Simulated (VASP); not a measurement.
Set up this calculation in VASP 6.6.1, as the native input.

```
Task                   : relaxation of cell and atoms
Functional             : PBE
Potentials or basis    : VASP PAW PBE potentials, release 64 (Er_3, O), 4f in core
Cutoff                 : 600 eV
k mesh                 : 10 × 10 × 4
Occupations            : gaussian, width 0.1 eV
Spin                   : no spin polarisation
Dipole correction      : no
Further INCAR settings : ALGO = Normal; EDIFF = 1e-07; IBRION = 2; EDIFFG = -0.01; NSW = 100; ISIF = 3
```

The structure of Er2O lies in POSCAR:

```
Er2O
1.0
    3.6415606230      0.0000000000      0.0000000000
    0.0000000000      3.6415606230      0.0000000000
    0.0000000000      0.0000000000     11.7701477212
Er O
4 2
Direct
    0.0000000000      0.5000000000      0.8506844096
    0.5000000000      0.0000000000      0.3506844096
    0.5000000000      0.0000000000      0.6493155904
    0.0000000000      0.5000000000      0.1493155904
    0.0000000000      0.0000000000      0.7500000000
    0.0000000000      0.0000000000      0.2500000000
```

The cell was generated, and may not be a known phase.

The input as run:

INCAR

```
SYSTEM = Er2O
ALGO = Normal
EDIFF = 1E-7
EDIFFG = -0.01
ENCUT = 600
GGA = PE
GGA_COMPAT = .FALSE.
IBRION = 2
ISIF = 3
ISMEAR = 0
LASPH = .TRUE.
LCHARG = .FALSE.
LMAXMIX = 6
LREAL = .FALSE.
LWAVE = .FALSE.
NELM = 200
NELMIN = 4
NSW = 100
PREC = Accurate
SIGMA = 0.1
```

KPOINTS

```
k-points
0
G
  10 10 4
  0 0 0
```

Potentials or basis: VASP PAW PBE potentials, release 64 (Er_3, O), 4f in core.

The run is started by

```bash
$ cat potpaw_PBE.64/Er_3/POTCAR potpaw_PBE.64/O/POTCAR > POTCAR
$ mpirun -np 1 vasp_std > vasp.out
```

It gave:

```json
{
  "Relaxed volume": "26.52 Å³/atom",
  "Relaxed cell": "a = 3.675 Å, b = 3.675 Å, c = 11.781 Å, α = 90.00°, β = 90.00°, γ = 90.00°",
  "Space group after relaxing (to 0.1 Å)": "P4_2/mmc (No. 131)",
  "Energy gained by relaxing": "1.9 meV/atom",
  "Ionic steps": "7",
  "Pressure after relaxing": "0.0 GPa",
  "Largest force after relaxing": "0.006 eV/Å",
  "Band gap on the k mesh": "zero (bands 24 and 25 overlap by 0.76 eV)"
}
```

Caveat: spin-orbit coupling is left out, which moves the levels of the heavy elements; the 4f electrons are frozen in the core, so they carry no moment and show no levels; the run has no spin polarisation.

Wall time 29 min on 1 thread of Intel(R) Xeon(R) Platinum 8488C (Sapphire Rapids) (shared host), peak memory 0.49 GiB.
